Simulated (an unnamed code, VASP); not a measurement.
## Cd4S in VASP and in the unnamed code

```
Cd S
1.0
    -3.06095    3.06095    3.06095
     3.06095   -3.06095    3.06095
     3.06095    3.06095   -3.06095
Cd S
4 1
Direct
  0.50000 0.50000 0.50000
  0.50000 0.00000 0.00000
  0.00000 0.00000 0.50000
  0.00000 0.50000 0.00000
  0.00000 0.00000 0.00000
```

Change from the starting cell: species swapped into the Hg4Pt type (Im-3m, No. 229).

Alike in both runs: task relaxation of cell and atoms; functional PBE; k mesh 4 × 4 × 4; occupations gaussian, width 0.1 eV; no spin polarisation.

```csv
,VASP,unnamed code
version,VASP 6.6.1,unnamed code
potentials or method,"VASP PAW PBE potentials, release 64 (Cd, S), cutoff 600 eV","scalar-relativistic, plane waves, PAW"
valence electrons in the cell,54,86
```

The unnamed code gave:

```
gap on the k mesh at the Fermi level, each at its own relaxed structure (eV) : none
relaxed volume (Å³/atom)                                                     : 26.49
relaxed cell length with the largest relative difference (Å)                 : 5.562
```

Question: Which values does VASP return?

Answer: gap on the k mesh at the Fermi level, each at its own relaxed structure (eV): none; relaxed volume (Å³/atom): 26.48; relaxed cell length with the largest relative difference (Å): 5.561.

A gap of «none» marks a metal or a gap that the smearing closes. VASP's potentials hold 54 valence electrons a cell and the unnamed code's 86, so a difference there can come from the potentials and not from the codes.

The k mesh is coarse, so the values compare programs but aren't converged. Noted on VASP's run: the volume moved by over 15 %.

Cost of the runs:

- unnamed code: 14 s of wall time on 1 thread of an Intel Xeon at 2.7 GHz, started by `dft run input.yaml --threads 1 --pin off --max-ram 2560MiB --backend cpu --events-out ev --progress --plain --runs-dir out`.

Each run was timed once on a host shared with other jobs, which can slow it. The unnamed code's time covers its whole relaxation, of 3 steps. The unnamed code was a development build.
